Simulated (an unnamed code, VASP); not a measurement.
## Ba: VASP beside the unnamed code

File INCAR:

```
PREC = Accurate
ENCUT = 520
EDIFF = 1E-6
ISMEAR = -1
SIGMA = 0.1
LREAL = F
LASPH = T
NELM = 60
ALGO = Normal
ISIF = 2
LWAVE = F
LCHARG = F
GGA = CA
NBANDS = 11
```

Contents of KPOINTS:

```
Automatic mesh
0
Gamma
  8 8 8
```

File POSCAR:

```
Ba
1.0
   -2.3789385306      2.3789385306      2.3789385306
    2.3789385306     -2.3789385306      2.3789385306
    2.3789385306      2.3789385306     -2.3789385306
Ba
1
Direct
    0.0000000000      0.0000000000      0.0000000000
```

Input for the unnamed code:

```yaml
crystal:
  lattice:
    - [-2.3789385306, 2.3789385306, 2.3789385306]
    - [2.3789385306, -2.3789385306, 2.3789385306]
    - [2.3789385306, 2.3789385306, -2.3789385306]
  atoms:
    - { symbol: Ba, position: [0.0, 0.0, 0.0] }
hamiltonian:
  xc: lda
  pseudopotentials:
    kind: paw
    paw:
      Ba: "pseudopotentials/Ba.paw"
basis:
  ecutwfc: 420
  fft_grid_basis: typed
kpoints:
  mp_grid: { grid: [8, 8, 8], shift: [0, 0, 0] }
magnetization:
  spin_polarized: false
scf:
  occupations: { method: fermi_dirac, width: 0.1 }
  lower_state_search: "off"
output:
  stress: true
  write_density: true
  write_potential: true
  elf: true
  volumetric_format: npy
```

Alike in both runs: task single point; functional LDA; k mesh 8 × 8 × 8; occupations fermi-dirac, width 0.1 eV; no spin polarisation.

|  | VASP | unnamed code |
| --- | --- | --- |
| version | VASP 6.6.1 | unnamed code |
| potentials or method | VASP PAW LDA potentials, release 64 (Ba_sv), cutoff 520 eV | plane waves (420 eV) with PAW, scalar-relativistic |
| valence electrons in the cell | 10 | 10 |

The unnamed code gave:

```
pressure (GPa) : 0.0
```

Estimate VASP's values.

pressure (GPa): 0.1.

LDA's correlation is that of Perdew and Zunger in VASP and of Perdew and Wang (1992) in the unnamed code.

Neither program's run includes spin-orbit coupling.

How long it took:

- unnamed code: 0.85 s of wall time on 2 threads of an Arm Neoverse V1, started by `dft run input.yaml --threads 2 --pin off --max-ram 5120MiB --backend cpu --events-out ev --progress --plain --runs-dir out`.

Each time is that of a single run on a shared host, so it is rough. A time includes anything else that the run computed. The unnamed code was a development build. These times show the scale of the cost.
